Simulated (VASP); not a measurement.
SnS, 8 atoms in the cell. Symmetry: Pnma, No. 62, orthorhombic system. Conventional cell: a = 11.320 Å, b = 4.050 Å, c = 4.242 Å, α = 90.00°, β = 90.00°, γ = 90.00°. Within 3.6 Å of Sn (site symmetry m) lie 6 S at 2.64 to 3.42 Å and 2 Sn at 3.52 Å. Within 3.5 Å of S (site symmetry m) lie 6 Sn at 2.64 to 3.42 Å. 

| Property | Result |
| --- | --- |
| Program | VASP 6.6.1 |
| Task | electric field gradients |
| Functional | LDA |
| Potentials or basis | VASP PAW LDA potentials, release 64 (Sn_d, S) |
| Cutoff | 400 eV |
| k mesh | 4 × 11 × 10 |
| Occupations | fermi-dirac, width 0.02 eV |
| Spin | no spin polarisation |
| Dipole correction | no |
| Further INCAR settings | ALGO = Normal; EDIFF = 1e-08; NBANDS = 50 |

Potentials or basis: VASP PAW LDA potentials, release 64 (Sn_d, S).

Command:

```sh
$ cat potpaw_LDA.64/Sn_d/POTCAR potpaw_LDA.64/S/POTCAR > POTCAR
$ mpirun -np 1 vasp_std > vasp.out
```

Hardware: 1 thread of AMD EPYC 9755 128-Core Processor, on a shared host.

How long does it take, and how much memory?

It took 15 min on 1 thread of AMD EPYC 9755 128-Core Processor (shared host), peak memory 0.5 GiB. Counts: scf iterations 15, k points 108.
